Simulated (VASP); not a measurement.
# ZrS2 in VASP: a series of runs, part 2 of 3

VASP 6.6.1. The steps go on from the part before.

## 4. Single point, PBE+D3(BJ)

This run uses another cell than the first one.

The input, INCAR:

```
ALGO = Normal
DIPOL = 0.5 0.5 0.500
EDIFF = 1E-6
ENCUT = 400
GGA = PE
GGA_COMPAT = False
IDIPOL = 3
ISIF = 2
ISMEAR = 0
IVDW = 12
LASPH = True
LCHARG = False
LDIPOL = True
LREAL = False
LWAVE = False
NBANDS = 19
NELM = 120
NELMDL = -8
PREC = Accurate
SIGMA = 0.02
```

The input, KPOINTS:

```
k-points
0
Gamma
  9 9 1
```

The input, POSCAR:

```
ZrS2
1.0
    3.5280000000      0.0000000000      0.0000000000
   -1.7640000000      3.0553376246      0.0000000000
    0.0000000000      0.0000000000     32.0000000000
Zr S
1 2
Direct
    0.0000000000      0.0000000000      0.5000000000
    0.3333333333      0.6666666667      0.5485468750
    0.6666666667      0.3333333333      0.4514531250
```

Potentials or basis: VASP PAW PBE potentials, release 64 (Zr_sv, S).

The run is started by

```
$ cat potpaw_PBE.64/Zr_sv/POTCAR potpaw_PBE.64/S/POTCAR > POTCAR
$ mpirun -np 1 vasp_std > vasp.out
```

OUTCAR:

```text
EDIFF = 1E-6
   ENCUT = 400
   GGA = PE
   ISIF = 2
   ISMEAR = 0
   IVDW = 12
   LASPH = True
   LREAL = False
   NELM = 120
   NELMDL = -8
   PREC = Accurate
 IVDW          = 12

 ion  position               nearest neighbor table
   1  0.000  0.000  0.500-   2 2.56   3 2.56   3 2.56   2 2.56   3 2.56   2 2.56
   2  0.333  0.667  0.549-   1 2.56   1 2.56   1 2.56
   3  0.667  0.333  0.451-   1 2.56   1 2.56   1 2.56

  LATTYP: Found a hexagonal cell.
 ALAT       =     3.5280000000
 C/A-ratio  =     9.0702947846

  Lattice vectors:

 A1 = (   3.5280000000,   0.0000000000,   0.0000000000)
 A2 = (  -1.7640000000,   3.0553376246,   0.0000000000)
 A3 = (   0.0000000000,   0.0000000000,  32.0000000000)

Analysis of symmetry for initial positions (statically):
=====================================================================
 Subroutine PRICEL returns:
 Original cell was already a primitive cell.

 Routine SETGRP: Setting up the symmetry group for a
 hexagonal supercell.

 Subroutine GETGRP returns: Found 12 space group operations
 (whereof 12 operations were pure point group operations)
 out of a pool of 24 trial point group operations.

The static configuration has the point symmetry D_3d.

Analysis of symmetry for dynamics (positions and initial velocities):
=====================================================================
 Subroutine PRICEL returns:
 Original cell was already a primitive cell.

 Routine SETGRP: Setting up the symmetry group for a
 hexagonal supercell.

 Subroutine GETGRP returns: Found 12 space group operations
 (whereof 12 operations were pure point group operations)
 out of a pool of 24 trial point group operations.

The dynamic configuration has the point symmetry D_3d.

 Subroutine INISYM returns: Found 12 space group operations
 (whereof 12 operations are pure point group operations),
 and found     1 'primitive' translations

----------------------------------------------------------------------------------------

                                     Primitive cell

  volume of cell :     344.9354

  direct lattice vectors                    reciprocal lattice vectors
     3.528000000  0.000000000  0.000000000     0.283446712  0.163648035  0.000000000
    -1.764000000  3.055337625  0.000000000     0.000000000  0.327296071  0.000000000
     0.000000000  0.000000000 32.000000000     0.000000000  0.000000000  0.031250000

  length of vectors
     3.528000000  3.528000000 32.000000000     0.327296071  0.327296071  0.031250000

  position of ions in fractional coordinates (direct lattice)
     0.000000000  0.000000000  0.500000000
     0.333333333  0.666666667  0.548546875
     0.666666667  0.333333333  0.451453125

  ion indices of the primitive-cell ions
   primitive index   ion index
                 1           1
                 2           2
                 3           3

----------------------------------------------------------------------------------------

 KPOINTS: k-points

Automatic generation of k-mesh.
 Grid dimensions read from file:
 generate k-points for:    9    9    1
[... 26 lines left out ...]
  0.111111  0.111111  0.000000      6.000000
  0.222222  0.111111  0.000000     12.000000
  0.333333  0.111111  0.000000     12.000000
  0.444444  0.111111  0.000000      6.000000
  0.222222  0.222222  0.000000      6.000000
  0.333333  0.222222  0.000000     12.000000
  0.333333  0.333333  0.000000      2.000000
   k-points           NKPTS =     12   k-points in BZ     NKDIM =     12   number of bands    NBANDS=     19
   number of dos      NEDOS =    301   number of ions     NIONS =      3
   total plane-waves  NPLWV = 120960
   dimension x,y,z NGX =    24 NGY =   24 NGZ =  210
   dimension x,y,z NGXF=    48 NGYF=   48 NGZF=  420
   ions per type =               1   2
   NGX,Y,Z   is equivalent  to a cutoff of  11.31, 11.31, 10.91 a.u.
   NGXF,Y,Z  is equivalent  to a cutoff of  22.62, 22.62, 21.82 a.u.
 SYSTEM =  unknown system
   PREC   = accura    normal or accurate (medium, high low for compatibility)
   ISTART =      0    job   : 0-new  1-cont  2-samecut
   ICHARG =      2    charge: 1-file 2-atom 10-const
   ISPIN  =      1    spin polarized calculation?
   LNONCOLLINEAR =      F non collinear calculations
   LSORBIT =      F    spin-orbit coupling
   LASPH  =      T    aspherical Exc in radial PAW
   ENCUT  =  400.0 eV  29.40 Ry    5.42 a.u.   5.75  5.75 52.18*2*pi/ulx,y,z
   NELM   =    120;   NELMIN=  2; NELMDL= -8     # of ELM steps
   EDIFF  = 0.1E-05   stopping-criterion for ELM
   LREAL  =      F    real-space projection
   EDIFFG = 0.1E-04   stopping-criterion for IOM
   NSW    =      0    number of steps for IOM
   IBRION =     -1    ionic relax: 0-MD 1-quasi-New 2-CG
   NFREE  =      0    steps in history (QN), initial steepest desc. (CG)
   ISIF   =      2    stress and relaxation
   ISYM   =      2    0-nonsym 1-usesym 2-fastsym
   POTIM  = 0.5000    time-step for ionic-motion
   TEBEG  =    0.0;   TEEND  =   0.0 temperature during run
   PSTRESS=    0.0 pullay stress
   NELECT =      24.0000    total number of electrons
   NUPDOWN=      -1.0000    fix difference up-down
   EMIN   =  10.00;   EMAX   =-10.00  energy-range for DOS
   EFERMI =   0.00;   METHOD = LEGACY
   ISMEAR =     0;   SIGMA  =   0.02  broadening in eV -4-tet -1-fermi 0-gaus
   EFERMI_NEDOS =   21; number of points for ismear=-14 and -15
   IALGO  =     38    algorithm
   IMIX   =      4    mixing-type and parameters
     AMIX     =   0.40;   BMIX     =  1.00
     AMIX_MAG =   1.60;   BMIX_MAG =  1.00
  volume/ion in A,a.u.               =     114.98       775.91
  Fermi-wavevector in a.u.,A,eV,Ry     =   0.673337  1.272423  6.168651  0.453383
  Thomas-Fermi vector in A             =   1.749727
   LORBIT       =      0    0 simple, 1 ext, 2 COOP (PROOUT), +10 PAW based schemes
   GGA     = PE    functional components
   LHFCALC =     F    Hartree Fock is set to
   AEXX    =    0.0000 exact exchange contribution
   IVDW    =    12    specifies the selected vdW correction
   LEPSILON=     F    determine dielectric tensor
   LRPA    =     F    only Hartree local field effects (RPA)
 non-spin polarized calculation
 Gauss-broadening in eV      SIGMA  =   0.02
  energy-cutoff  :      400.00
  volume of cell :      344.94
 maximum number of plane-waves:      6292
 NGX is ok and might be reduce to    24
   NGX = 11   NGY = 11   NGZ =105

 dipolmoment           0.000000      0.000000      0.000000 electrons x Angstroem

 number of electron      23.9999990 magnetization

 dipolmoment           0.000000      0.000000     -0.000000 electrons x Angstroem

 Free energy of the ion-electron system (eV)
  ---------------------------------------------------
  ext. energy  EPLUGINS =         0.00000000
  ---------------------------------------------------
  free energy    TOTEN  =       -21.28809145 eV

  energy without entropy =      -21.28809145  energy(sigma->0) =      -21.28809145

 E-fermi :  -3.8132     XC(G=0):  -2.1851

 val. band max:       -3.9495170200   @ k =   0.0000   0.0000   0.0000
 cond. band min:      -3.3882276538   @ k =   0.4444  -0.0000   0.0000
 fundamental gap:      0.5612893662
 Fermi energy:        -3.8131529405

 k-point     1 :       0.0000    0.0000    0.0000
  band No.  band energies     occupation
      1     -52.9085      2.00000
      2     -30.9875      2.00000
      3     -30.7962      2.00000
      4     -30.7962      2.00000
      5     -16.7052      2.00000
      6     -15.6580      2.00000
[... 241 lines left out ...]
      6     -15.4139      2.00000
[... 11 lines left out ...]
     18       4.1830      0.00000
     19       5.1524      0.00000

------------------------ aborting loop because EDIFF is reached ----------------------------------------

 vacuum level on the upper side and lower side of the slab       (xc-potential included)        -0.007        -0.007

 Edisp (eV)   -0.77688

 E8    (eV) :    -0.3527

  FORCE on cell =-STRESS in cart. coord.  units (eV):
  Direction    XX          YY          ZZ          XY          YZ          ZX
  --------------------------------------------------------------------------------------
  -------------------------------------------------------------------------------------
  Total       1.59612     1.59612    -1.55272    -0.00000     0.00000    -0.00000
  in kB       7.41376     7.41376    -7.21216    -0.00000     0.00000    -0.00000
  external pressure =        2.54 kB  Pullay stress =        0.00 kB

 VOLUME and BASIS-vectors are now :
 -----------------------------------------------------------------------------
  energy-cutoff  :      400.00
  volume of cell :      344.94
      direct lattice vectors                 reciprocal lattice vectors
     3.528000000  0.000000000  0.000000000     0.283446712  0.163648035  0.000000000
    -1.764000000  3.055337625  0.000000000     0.000000000  0.327296071  0.000000000
     0.000000000  0.000000000 32.000000000     0.000000000  0.000000000  0.031250000

 POSITION                                       TOTAL-FORCE (eV/Angst)
 -----------------------------------------------------------------------------------
      0.00000      0.00000     16.00000        -0.000000     -0.000000     -0.000000
     -0.00000      2.03689     17.55350         0.000000      0.000000     -0.485075
      1.76400      1.01845     14.44650        -0.000000     -0.000000      0.485075
 -----------------------------------------------------------------------------------
    total drift:                               -0.000000     -0.000000      0.000000

  FREE ENERGIE OF THE ION-ELECTRON SYSTEM (eV)
  ---------------------------------------------------
  free  energy   TOTEN  =       -22.0649730431 eV

  energy  without entropy=      -22.0649730431  energy(sigma->0) =      -22.06497304

 vacuum level on the upper side and lower side of the slab         2.125         2.125
```

Run time: 52 s. Hardware: 1 thread of Intel Xeon 8481C, shared host; peak memory 0.36 GiB.

What came out:

* Free energy: -22.0650 eV
* Largest force: 0.485 eV/Å
* Band gap on the k mesh: 0.56 eV (least direct gap 1.49 eV)
* Dispersion energy per atom: -0.259 eV

Forces on the atoms (eV/Å):
```
Zr   0.000  0.000  0.000
S    0.000  0.000 -0.485
S    0.000  0.000  0.485
```

Levels at points of the mesh, in eV from the valence-band top:
| k point | band 9 | band 10 | band 11 | band 12 | band 13 | band 14 | band 15 | band 16 |
| --- | --- | --- | --- | --- | --- | --- | --- | --- |
| (0.00, 0.00, 0.00) | -2.46 | -1.37 | 0.00 | 0.00 | 1.60 | 1.60 | 1.96 | 4.84 |

Caveat: semilocal functionals underestimate gaps, and a narrow one can read as zero.

(Continued in part 3 of 3.)
